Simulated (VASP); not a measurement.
The system is B2P3.

```xyz
5
Lattice="2.4975 -2.8040 0.0000 2.4975 2.8040 0.0000 0.0000 0.0000 5.2797" Properties=species:S:1:pos:R:3 pbc="T T T"
B     0.0000    0.0000    1.4004
B     0.0000    0.0000    3.8793
P     2.4975    1.7329    2.6399
P     2.4975   -1.7329    2.6399
P     0.0000    0.0000    0.0000
```

The cell was generated, and may not be a known phase.

```yaml
Program: VASP 6.6.1
Task: relaxation of cell and atoms
Functional: PBE
Potentials_or_basis: VASP PAW PBE potentials, release 64 (B, P)
Cutoff: 600 eV
k_mesh: 6 × 6 × 4
Occupations: gaussian, width 0.1 eV
Spin: no spin polarisation
```

At the start: pressure 80.0 GPa; volume 14.79 Å³/atom.

Task: Where does the relaxation end?

Result: Over 25 steps the energy falls by 1880.3 meV/atom and the volume is 17.73 Å³/atom (+19.9 %); space group Cmmm (No. 65, to 0.1 Å) before and after.

The path:
```csv
step,energy change (eV),largest force (eV/Å),pressure (GPa),volume (Å³)
1,0.0000,9.9351,79.99,73.95
2,-0.6790,2.9185,-9.80,166.46
3,-2.0399,2.7277,-10.31,152.35
4,-3.3556,2.1545,-10.18,139.93
5,-7.0065,3.2089,-3.32,105.08
6,-7.3010,8.1547,16.35,89.05
7,-7.5105,5.7436,3.58,96.99
8,-7.5467,6.7117,7.66,93.94
9,-7.3810,3.0397,-13.12,111.69
10,-8.8609,1.4492,-7.76,101.08
11,-8.8685,1.6168,-7.23,100.65
12,-9.2222,1.3825,2.88,92.46
13,-9.3355,0.3863,-1.20,94.92
14,-9.3355,0.3890,-1.03,94.80
15,-9.3539,0.2813,0.15,93.55
16,-9.3546,0.3420,0.41,93.28
17,-9.3688,0.2167,-0.13,93.05
18,-9.3754,0.1858,-0.82,92.76
19,-9.3838,0.2849,-0.12,91.48
20,-9.3839,0.3214,-0.04,91.35
21,-9.3948,0.2259,0.11,90.34
22,-9.3996,0.1797,0.20,89.09
23,-9.3998,0.1655,0.21,88.78
24,-9.4002,0.1528,-0.18,88.54
25,-9.4015,0.0045,0.00,88.65
```

Final structure:
```
B P
1.0
     2.51667   -2.81585    0.00000
     2.51667    2.81585    0.00000
     0.00000    0.00000    6.25512
B P
2 3
Cartesian
  0.0000 0.0000 1.7715
  0.0000 0.0000 4.4837
  2.5167 1.4374 3.1276
  2.5167 -1.4374 3.1276
  0.0000 0.0000 0.0000
```

Caveat: the volume moved by over 15 % at a fixed basis, so the end points are rough; an odd number of electrons without spin polarisation forces a metal; a magnetic or distorted state may lie lower.

Cost: the PBE cell relaxation behind this (5 atoms in its input) needed 11 min of wall time on one MPI rank of Intel Xeon Platinum 8375C (Ice Lake). The command was `mpirun -np 1 vasp_std > vasp.out`. The host was shared, so the time is rough.
